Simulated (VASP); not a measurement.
# Rh (P-3m1) in VASP: notebook

Rh is run at these levels: LDA; tasks: single point.

All numbers are computed with VASP 6.6.1; they aren't measurements. Logs are shortened: lines on timing, memory, paths and dates and some standing lists are left out, and cuts for length are marked.

### 1 The cell of the first run

Symmetry: P-3m1, No. 164, trigonal system. The conventional cell has a = 2.731 Å, b = 2.731 Å, c = 4.428 Å, α = 90.00°, β = 90.00°, γ = 120.00°. Within 3.3 Å of Rh (site symmetry 3m) lie 12 Rh at 2.48 to 2.97 Å.

### 2 Single point, LDA (atom 1 (Rh) moved by (+0.000, -0.300) A along y and z)

Input file INCAR:

```
ALGO     = Fast           # electronic algorithm
EDIFF    = 1E-6           # SCF threshold, eV
ENCUT    = 520            # plane-wave cutoff, eV
ISIF     = 2              # what is computed and relaxed
ISMEAR   = 0              # smearing method
LASPH    = T              # aspherical terms in the spheres
LCHARG   = T              # write CHGCAR
LELF     = T              # ELF
LREAL    = F              # projectors in reciprocal space
LVHAR    = T            
LWAVE    = F              # write WAVECAR
NBANDS   = 22             # bands
NELM     = 60             # most SCF steps
PREC     = Accurate       # precision mode
SIGMA    = 0.15           # smearing width, eV
```

Input file KPOINTS:

```
k-points
0
Gamma
  21 21 12
```

Input file POSCAR:

```
Rh
1.0
    2.7309790422      0.0000000000      0.0000000000
   -1.3654895211      2.3650972278      0.0000000000
    0.0000000000      0.0000000000      4.4284890000
Rh
2
Direct
    0.6666666667      0.3333333333      0.6822568036
    0.3333333333      0.6666666667      0.2500000000
```

Potentials or basis: VASP PAW LDA potentials, release 64 (Rh_pv).

Run with:

```bash
$ cat potpaw_LDA.64/Rh_pv/POTCAR > POTCAR
$ mpirun -np 1 vasp_std > vasp.out
```

OUTCAR:

```text
EDIFF = 1E-6
   ENCUT = 520
   ISIF = 2
   ISMEAR = 0
   LASPH = T
   LREAL = F
   NELM = 60
   PREC = Accurate

 ion  position               nearest neighbor table
   1  0.667  0.333  0.682-   2 2.48   2 2.48   2 2.48   2 2.97   2 2.97   2 2.97
   2  0.333  0.667  0.250-   1 2.48   1 2.48   1 2.48   1 2.97   1 2.97   1 2.97

  LATTYP: Found a hexagonal cell.
 ALAT       =     2.7309790422
 C/A-ratio  =     1.6215756077

  Lattice vectors:

 A1 = (   2.7309790422,   0.0000000000,   0.0000000000)
 A2 = (  -1.3654895211,   2.3650972278,   0.0000000000)
 A3 = (   0.0000000000,   0.0000000000,   4.4284890000)

Analysis of symmetry for initial positions (statically):
=====================================================================
 Subroutine PRICEL returns:
 Original cell was already a primitive cell.

 Routine SETGRP: Setting up the symmetry group for a
 hexagonal supercell.

 Subroutine GETGRP returns: Found 12 space group operations
 (whereof  6 operations were pure point group operations)
 out of a pool of 24 trial point group operations.

The static configuration has the point symmetry C_3v.
 The point group associated with its full space group is D_3d.

Analysis of symmetry for dynamics (positions and initial velocities):
=====================================================================
 Subroutine PRICEL returns:
 Original cell was already a primitive cell.

 Routine SETGRP: Setting up the symmetry group for a
 hexagonal supercell.

 Subroutine GETGRP returns: Found 12 space group operations
 (whereof  6 operations were pure point group operations)
 out of a pool of 24 trial point group operations.

The dynamic configuration has the point symmetry C_3v.
 The point group associated with its full space group is D_3d.

 Subroutine INISYM returns: Found 12 space group operations
 (whereof  6 operations are pure point group operations),
 and found     1 'primitive' translations

----------------------------------------------------------------------------------------

                                     Primitive cell

  volume of cell :      28.6037

  direct lattice vectors                    reciprocal lattice vectors
     2.730979042  0.000000000  0.000000000     0.366169049  0.211407799  0.000000000
    -1.365489521  2.365097228  0.000000000     0.000000000  0.422815599  0.000000000
     0.000000000  0.000000000  4.428489000     0.000000000  0.000000000  0.225810655

  length of vectors
     2.730979042  2.730979042  4.428489000     0.422815599  0.422815599  0.225810655

  position of ions in fractional coordinates (direct lattice)
     0.666666667  0.333333333  0.682256804
     0.333333333  0.666666667  0.250000000

  ion indices of the primitive-cell ions
   primitive index   ion index
                 1           1
                 2           2

----------------------------------------------------------------------------------------

 KPOINTS: k-points

Automatic generation of k-mesh.
 Grid dimensions read from file:
 generate k-points for:   21   21   12

 Generating k-lattice:

  Cartesian coordinates                     Fractional coordinates (reciprocal lattice)
     0.017436621  0.010067038  0.000000000     0.047619048  0.000000000  0.000000000
     0.000000000  0.020134076  0.000000000     0.000000000  0.047619048  0.000000000
     0.000000000  0.000000000  0.018817555     0.000000000  0.000000000  0.083333333

  Length of vectors
     0.020134076  0.020134076  0.018817555

  Shift w.r.t. Gamma in fractional coordinates (k-lattice)
     0.000000000  0.000000000  0.000000000

 Subroutine IBZKPT returns following result:
 ===========================================

 Found    521 irreducible k-points:

 Following reciprocal coordinates:
            Coordinates               Weight
  0.000000  0.000000  0.000000      1.000000
  0.047619  0.000000  0.000000      6.000000
  0.095238 -0.000000  0.000000      6.000000
  0.142857 -0.000000  0.000000      6.000000
  0.190476 -0.000000  0.000000      6.000000
  0.238095  0.000000  0.000000      6.000000
[... 16 lines left out ...]
  0.142857  0.095238  0.000000     12.000000
  0.190476  0.095238  0.000000     12.000000
 [... further k-points ...]
   k-points           NKPTS =    521   k-points in BZ     NKDIM =    521   number of bands    NBANDS=     22
   number of dos      NEDOS =    301   number of ions     NIONS =      2
   total plane-waves  NPLWV =  14400
   dimension x,y,z NGX =    20 NGY =   20 NGZ =   36
   dimension x,y,z NGXF=    40 NGYF=   40 NGZF=   72
   ions per type =               2
   NGX,Y,Z   is equivalent  to a cutoff of  12.17, 12.17, 13.51 a.u.
   NGXF,Y,Z  is equivalent  to a cutoff of  24.35, 24.35, 27.03 a.u.
 SYSTEM =  unknown system
   PREC   = accura    normal or accurate (medium, high low for compatibility)
   ISTART =      0    job   : 0-new  1-cont  2-samecut
   ICHARG =      2    charge: 1-file 2-atom 10-const
   ISPIN  =      1    spin polarized calculation?
   LNONCOLLINEAR =      F non collinear calculations
   LSORBIT =      F    spin-orbit coupling
   LASPH  =      T    aspherical Exc in radial PAW
   ENCUT  =  520.0 eV  38.22 Ry    6.18 a.u.   5.08  5.08  8.23*2*pi/ulx,y,z
   NELM   =     60;   NELMIN=  2; NELMDL= -5     # of ELM steps
   EDIFF  = 0.1E-05   stopping-criterion for ELM
   LREAL  =      F    real-space projection
   EDIFFG = 0.1E-04   stopping-criterion for IOM
   NSW    =      0    number of steps for IOM
   IBRION =     -1    ionic relax: 0-MD 1-quasi-New 2-CG
   NFREE  =      0    steps in history (QN), initial steepest desc. (CG)
   ISIF   =      2    stress and relaxation
   ISYM   =      2    0-nonsym 1-usesym 2-fastsym
   POTIM  = 0.5000    time-step for ionic-motion
   TEBEG  =    0.0;   TEEND  =   0.0 temperature during run
   PSTRESS=    0.0 pullay stress
   NELECT =      30.0000    total number of electrons
   NUPDOWN=      -1.0000    fix difference up-down
   EMIN   =  10.00;   EMAX   =-10.00  energy-range for DOS
   EFERMI =   0.00;   METHOD = LEGACY
   ISMEAR =     0;   SIGMA  =   0.15  broadening in eV -4-tet -1-fermi 0-gaus
   EFERMI_NEDOS =   21; number of points for ismear=-14 and -15
   IALGO  =     68    algorithm
   IMIX   =      4    mixing-type and parameters
     AMIX     =   0.40;   BMIX     =  1.00
     AMIX_MAG =   1.60;   BMIX_MAG =  1.00
  volume/ion in A,a.u.               =      14.30        96.51
  Fermi-wavevector in a.u.,A,eV,Ry     =   1.663314  3.143208 37.642066  2.766614
  Thomas-Fermi vector in A             =   2.750053
   LORBIT       =      0    0 simple, 1 ext, 2 COOP (PROOUT), +10 PAW based schemes
   GGA     = CA    functional components
   LHFCALC =     F    Hartree Fock is set to
   AEXX    =    0.0000 exact exchange contribution
   IVDW    =     0    specifies the selected vdW correction
   LEPSILON=     F    determine dielectric tensor
   LRPA    =     F    only Hartree local field effects (RPA)
 non-spin polarized calculation
 RMM-DIIS sequential band-by-band and
 Gauss-broadening in eV      SIGMA  =   0.15
  energy-cutoff  :      520.00
  volume of cell :       28.60
 maximum number of plane-waves:       786
   NGX = 11   NGY = 11   NGZ = 17

 number of electron      30.0000009 magnetization

 Free energy of the ion-electron system (eV)
  ---------------------------------------------------
  ext. energy  EPLUGINS =         0.00000000
  ---------------------------------------------------
  free energy    TOTEN  =       -16.79483434 eV

  energy without entropy =      -16.76057485  energy(sigma->0) =      -16.77770460

 E-fermi :  11.1843     XC(G=0): -14.0464

 val. band max:       11.1838640167   @ k =  -0.2381  -0.4286   0.3333
 cond. band min:      11.1851330698   @ k =   0.3333   0.3333   0.2500
 fundamental gap:      0.0012690532
 Fermi energy:        11.1843264474

 k-point     1 :       0.0000    0.0000    0.0000
  band No.  band energies     occupation
      1     -35.9387      2.00000
      2     -35.2406      2.00000
      3     -35.2406      2.00000
      4     -35.0852      2.00000
      5     -35.0719      2.00000
      6     -35.0719      2.00000
[... 14 lines left out ...]
     21      29.7808      0.00000
     22      30.3687      0.00000

 k-point     2 :       0.0476    0.0000    0.0000
  band No.  band energies     occupation
      1     -35.9343      2.00000
      2     -35.2568      2.00000
      3     -35.2446      2.00000
      4     -35.0837      2.00000
      5     -35.0811      2.00000
      6     -35.0732      2.00000
[... 14 lines left out ...]
     21      29.8527      0.00000
     22      30.3549      0.00000

 k-point     3 :       0.0952   -0.0000    0.0000
  band No.  band energies     occupation
      1     -35.9213      2.00000
      2     -35.3001      2.00000
      3     -35.2561      2.00000
      4     -35.1128      2.00000
      5     -35.0782      2.00000
      6     -35.0770      2.00000
[... 14 lines left out ...]
     21      29.8158      0.00000
     22      30.3692      0.00000

 k-point     4 :       0.1429   -0.0000    0.0000
  band No.  band energies     occupation
      1     -35.9011      2.00000
      2     -35.3618      2.00000
      3     -35.2739      2.00000
      4     -35.1589      2.00000
      5     -35.0834      2.00000
      6     -35.0789      2.00000
[... 14 lines left out ...]
     21      29.3078      0.00000
     22      30.5938      0.00000

 k-point     5 :       0.1905   -0.0000    0.0000
  band No.  band energies     occupation
      1     -35.8756      2.00000
      2     -35.4350      2.00000
      3     -35.2960      2.00000
      4     -35.2150      2.00000
      5     -35.0919      2.00000
      6     -35.0866      2.00000
[... 417 lines left out ...]
 k-point    22 :       0.0952    0.0952    0.0000
  band No.  band energies     occupation
      1     -35.8896      2.00000
      2     -35.3871      2.00000
      3     -35.2994      2.00000
      4     -35.1696      2.00000
      5     -35.0947      2.00000
      6     -35.0808      2.00000
[... 14 lines left out ...]
     21      28.2406      0.00000
     22      30.1669      0.00000

 k-point    23 :       0.1429    0.0952    0.0000
  band No.  band energies     occupation
      1     -35.8654      2.00000
      2     -35.4493      2.00000
      3     -35.3371      2.00000
      4     -35.2073      2.00000
      5     -35.1076      2.00000
      6     -35.0903      2.00000
[... 14 lines left out ...]
     21      27.1916      0.00000
     22      29.5126      0.00000

 k-point    24 :       0.1905    0.0952    0.0000
  band No.  band energies     occupation
      1     -35.8392      2.00000
      2     -35.5184      2.00000
      3     -35.3767      2.00000
      4     -35.2472      2.00000
      5     -35.1228      2.00000
      6     -35.1044      2.00000
[... 14 lines left out ...]
     21      26.3565      0.00000
     22      28.7664      0.00000

 [... further k-points ...]

------------------------ aborting loop because EDIFF is reached ----------------------------------------

  FORCE on cell =-STRESS in cart. coord.  units (eV):
  Direction    XX          YY          ZZ          XY          YZ          ZX
  --------------------------------------------------------------------------------------
  -------------------------------------------------------------------------------------
  Total       -1.5503066     -1.5503066     -0.2056107      0.0000000      0.0000000      0.0000000
  in kB      -86.8370850    -86.8370850    -11.5168409      0.0000000      0.0000000      0.0000000
  external PRESSURE =     -61.7303370 kB  Pullay stress =       0.0000000 kB

 VOLUME and BASIS-vectors are now :
 -----------------------------------------------------------------------------
  energy-cutoff  :      520.00
  volume of cell :       28.60
      direct lattice vectors                 reciprocal lattice vectors
     2.730979042  0.000000000  0.000000000     0.366169049  0.211407799  0.000000000
    -1.365489521  2.365097228  0.000000000     0.000000000  0.422815599  0.000000000
     0.000000000  0.000000000  4.428489000     0.000000000  0.000000000  0.225810655

 POSITION                                       TOTAL-FORCE (eV/Angst)
 -----------------------------------------------------------------------------------
      1.36549      0.78837      3.02137         0.000000      0.000000      2.753716
     -0.00000      1.57673      1.10712        -0.000000      0.000000     -2.753716
 -----------------------------------------------------------------------------------
    total drift:                                0.000000      0.000000      0.000020

  FREE ENERGIE OF THE ION-ELECTRON SYSTEM (eV)
  ---------------------------------------------------
  free  energy   TOTEN  =       -16.7948343437 eV

  energy  without entropy=      -16.7605748499  energy(sigma->0) =      -16.77770460
```

Run time: 6.1 min. Hardware: 1 thread of Oxide Virtual Turin-like, shared host; peak memory 0.3 GiB.

Results:

```
Free energy            : -16.7948 eV
Pressure               : -6.2 GPa
Largest force          : 2.754 eV/Å
Band gap on the k mesh : zero (bands 15 and 16 overlap by 1.87 eV)
```

Forces in eV/Å, atoms in the order of the input:
```
Rh   0.000  0.000  2.754
Rh   0.000  0.000 -2.754
```

Levels at points of the mesh, in eV from the Fermi level:
```
           k point  band 13  band 14  band 15  band 16  band 17  band 18
(0.00, 0.00, 0.00)    -2.93    -1.54    -1.54     0.25     0.25     1.03
(0.00, 0.00, 0.50)    -3.38    -2.18    -0.83    -0.83     0.08     0.08
```

Caveat: the cell differs from its parent crystal (atom 1 (Rh) moved by (+0.000, -0.300) A along y and z); the stress differs along the axes, from -9 to -1 GPa; forces of over 1 eV/Å act on the atoms, so gaps and moduli don't describe the material at rest.

### 3 Single point, LDA (atom 1 (Rh) moved by (+0.000, -0.150) A along y and z)

Input file INCAR:

```
  PREC = Accurate
  ENCUT = 520
  EDIFF = 1E-6
  ISMEAR = 0
  SIGMA = 0.15
  LREAL = F
  LASPH = T
  NELM = 80
  ALGO = Fast
  ISIF = 2
  LWAVE = F
  LCHARG = F
  NBANDS = 22
```

Input file KPOINTS:

```
Automatic mesh
0
Gamma
  21 21 12
```

POSCAR, as its differences from that of step 2:

```diff
@@ -8,3 +8,3 @@
 Direct
-    0.6666666667      0.3333333333      0.6822568036
+    0.6666666667      0.3333333333      0.7161284018
     0.3333333333      0.6666666667      0.2500000000
```

Potentials or basis: VASP PAW LDA potentials, release 64 (Rh_pv).

Run with:

```bash
$ cat potpaw_LDA.64/Rh_pv/POTCAR > POTCAR
$ mpirun -np 1 vasp_std > vasp.out
```

OUTCAR:

```text
PREC = Accurate
   ENCUT = 520
   EDIFF = 1E-6
   ISMEAR = 0
   LREAL = F
   LASPH = T
   NELM = 80
   ISIF = 2

 ion  position               nearest neighbor table
   1  0.667  0.333  0.716-   2 2.60   2 2.60   2 2.60   2 2.84   2 2.84   2 2.84
   2  0.333  0.667  0.250-   1 2.60   1 2.60   1 2.60   1 2.84   1 2.84   1 2.84

  LATTYP: Found a hexagonal cell.
 ALAT       =     2.7309790422
 C/A-ratio  =     1.6215756077

  Lattice vectors:

 A1 = (   2.7309790422,   0.0000000000,   0.0000000000)
 A2 = (  -1.3654895211,   2.3650972278,   0.0000000000)
 A3 = (   0.0000000000,   0.0000000000,   4.4284890000)

Analysis of symmetry for initial positions (statically):
=====================================================================
 Subroutine PRICEL returns:
 Original cell was already a primitive cell.

 Routine SETGRP: Setting up the symmetry group for a
 hexagonal supercell.

 Subroutine GETGRP returns: Found 12 space group operations
 (whereof  6 operations were pure point group operations)
 out of a pool of 24 trial point group operations.

[... 160 lines left out ...]
  ---------------------------------------------------
  free energy    TOTEN  =       -17.08703912 eV

  energy without entropy =      -17.04764002  energy(sigma->0) =      -17.06733957

 E-fermi :  11.1122     XC(G=0): -14.0871

 val. band max:       11.1118380471   @ k =  -0.1429   0.3810   0.4167
 cond. band min:      11.1121691483   @ k =   0.2381   0.1905   0.0000
 fundamental gap:      0.0003311013
 Fermi energy:        11.1121599175

 k-point     1 :       0.0000    0.0000    0.0000
  band No.  band energies     occupation
      1     -35.8040      2.00000
      2     -35.1923      2.00000
      3     -35.1923      2.00000
      4     -35.0940      2.00000
      5     -35.0806      2.00000
      6     -35.0806      2.00000
[... 589 lines left out ...]
     21      26.3210      0.00000
     22      28.5619      0.00000

 [... further k-points ...]

------------------------ aborting loop because EDIFF is reached ----------------------------------------

  FORCE on cell =-STRESS in cart. coord.  units (eV):
  Direction    XX          YY          ZZ          XY          YZ          ZX
  --------------------------------------------------------------------------------------
  -------------------------------------------------------------------------------------
  Total       -2.8404417     -2.8404417     -2.6761937      0.0000000      0.0000000      0.0000000
  in kB     -159.1012283   -159.1012283   -149.9012271      0.0000000      0.0000000      0.0000000
  external PRESSURE =    -156.0345612 kB  Pullay stress =       0.0000000 kB

 VOLUME and BASIS-vectors are now :
 -----------------------------------------------------------------------------
  energy-cutoff  :      520.00
  volume of cell :       28.60
      direct lattice vectors                 reciprocal lattice vectors
     2.730979042  0.000000000  0.000000000     0.366169049  0.211407799  0.000000000
    -1.365489521  2.365097228  0.000000000     0.000000000  0.422815599  0.000000000
     0.000000000  0.000000000  4.428489000     0.000000000  0.000000000  0.225810655

 POSITION                                       TOTAL-FORCE (eV/Angst)
 -----------------------------------------------------------------------------------
      1.36549      0.78837      3.17137         0.000000     -0.000000      1.247659
     -0.00000      1.57673      1.10712        -0.000000      0.000000     -1.247659
 -----------------------------------------------------------------------------------
    total drift:                                0.000000     -0.000000     -0.000006

  FREE ENERGIE OF THE ION-ELECTRON SYSTEM (eV)
  ---------------------------------------------------
  free  energy   TOTEN  =       -17.0870391231 eV

  energy  without entropy=      -17.0476400207  energy(sigma->0) =      -17.06733957
```

Wall time 4.7 min (1 thread of Oxide Virtual Turin-like, shared host); peak memory 0.29 GiB.

What came out:

```
Free energy            : -17.0870 eV
Pressure               : -15.6 GPa
Largest force          : 1.248 eV/Å
Band gap on the k mesh : zero (bands 15 and 16 overlap by 2.08 eV)
```

Forces on the atoms (eV/Å):
```
Rh   0.000  0.000  1.248
Rh   0.000  0.000 -1.248
```

Caveat: the cell differs from its parent crystal (atom 1 (Rh) moved by (+0.000, -0.150) A along y and z); the cell stands under tension; forces of over 1 eV/Å act on the atoms, so gaps and moduli don't describe the material at rest.
